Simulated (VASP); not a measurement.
The system is SbAsN2.

```
CELL_PARAMETERS angstrom
2.99831 0.00000 0.00000
0.00000 2.99831 0.00000
0.00000 0.00000 6.41374
ATOMIC_POSITIONS crystal
Sb 0.00000 0.00000 0.00000
As 0.50000 0.50000 0.50000
N 0.50000 0.50000 0.81114
N 0.50000 0.50000 0.18886
```

The cell was generated, and may not be a known phase.

```yaml
Program: VASP 6.6.1
Task: relaxation of cell and atoms
Functional: PBE
Potentials_or_basis: VASP PAW PBE potentials, release 64 (Sb, As, N)
Cutoff: 600 eV
k_mesh: 16 × 16 × 8
Occupations: gaussian, width 0.1 eV
Spin: no spin polarisation
```

At the start: pressure 0.0 GPa; volume 14.41 Å³/atom.

Task: Where does the relaxation end?

Result: Over 7 steps the energy falls by 2.2 meV/atom and the volume is 14.55 Å³/atom (+1.0 %); space group P4/mmm (No. 123, to 0.1 Å) before and after.

Step by step:
```csv
step,energy change (eV),largest force (eV/Å),pressure (GPa),volume (Å³)
1,0.0000,0.1099,0.04,57.66
2,-0.0070,0.0057,0.66,57.68
3,-0.0073,0.0347,0.82,57.69
4,-0.0084,0.0530,-0.30,58.34
5,-0.0086,0.0485,-0.04,58.19
6,-0.0088,0.0236,-0.02,58.20
7,-0.0088,0.0020,0.00,58.21
```

Final structure:
```xyz
4
Lattice="3.0304 0.0000 0.0000 0.0000 3.0304 0.0000 0.0000 0.0000 6.3392" Properties=species:S:1:pos:R:3 pbc="T T T"
Sb    0.0000    0.0000    0.0000
As    1.5152    1.5152    3.1696
N     1.5152    1.5152    5.1440
N     1.5152    1.5152    1.1952
```

The PBE cell relaxation behind this (4 atoms in its input) took 4.8 min of wall time on one MPI rank of Intel Xeon 6975P-C (Granite Rapids). Launch command: `mpirun -np 1 vasp_std > vasp.out`. The host was shared, so the time is rough.
